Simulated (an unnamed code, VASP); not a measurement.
Tl: VASP beside the unnamed code

The input INCAR:

```
SYSTEM = Tl
PREC     = Accurate       ! precision mode
ENCUT    = 520            ! plane-wave cutoff, eV
EDIFF    = 1E-7           ! SCF threshold, eV
ISMEAR   = -1             ! smearing method
SIGMA    = 0.1            ! smearing width, eV
LREAL    = .False.        ! projectors in reciprocal space
LASPH    = .True.         ! aspherical terms in the spheres
NELM     = 100            ! most SCF steps
ALGO     = Normal         ! electronic algorithm
ISIF     = 2              ! what is computed and relaxed
LWAVE    = .False.        ! write WAVECAR
LCHARG   = .False.        ! write CHGCAR
NBANDS   = 20             ! bands
```

Contents of KPOINTS:

```
regular mesh
0
Gamma
  10 10 10
  0 0 0
```

Contents of POSCAR:

```
Tl
1.0
    0.0000000000      3.2329247309      3.2329247309
    3.2329247309      0.0000000000      3.2329247309
    3.2329247309      3.2329247309      0.0000000000
Tl
2
Direct
   -0.1250000000     -0.1250000000     -0.1250000000
    0.1250000000      0.1250000000      0.1250000000
```

Input for the unnamed code:

```yaml
crystal:
  lattice:
    - [0.0, 3.2329247309, 3.2329247309]
    - [3.2329247309, 0.0, 3.2329247309]
    - [3.2329247309, 3.2329247309, 0.0]
  atoms:
    - { symbol: Tl, position: [-0.125, -0.125, -0.125] }
    - { symbol: Tl, position: [0.125, 0.125, 0.125] }
kpoints:
  mp_grid: { grid: [10, 10, 10] }
scf:
  occupations: { method: fermi_dirac, width: 0.1 }
hamiltonian:
  xc: lda
  pseudopotentials: { kind: all_electron, lapw: { basis_error: 0.001 } }
output:
  forces: true
  stress: true
  eigenvalues: true
  populations: true
```

Change from the starting cell: volume scaled by 0.88, LAPW.

Alike in both runs: task single point; functional LDA; k mesh 10 × 10 × 10; occupations fermi-dirac, width 0.1 eV; no spin polarisation.

|  | VASP | unnamed code |
| --- | --- | --- |
| version | VASP 6.6.1 | unnamed code |
| potentials or method | VASP PAW LDA potentials, release 64 (Tl_d), cutoff 520 eV | all-electron LAPW, scalar-relativistic |

|  | VASP | unnamed code | unnamed code less VASP |
| --- | --- | --- | --- |
| pressure (GPa) | 4.2 | 4.2 | -0.03 |

LDA's correlation is that of Perdew and Zunger in VASP and of Perdew and Wang (1992) in the unnamed code. The unnamed code ran all-electron here, and VASP with PAW potentials.

Spin-orbit coupling is off throughout.

Cost of the runs:

- unnamed code: 27 s of wall time on 1 thread of an Arm Neoverse V2, started by `dft run input.yaml --threads 1 --pin off --max-ram 2048MiB --backend cpu --events-out ev --progress --plain --runs-dir out`.

Each time is that of a single run on a host shared with other jobs, which can slow it. A time includes anything else that the run computed. The unnamed code was a development build. These times show the scale of the cost.
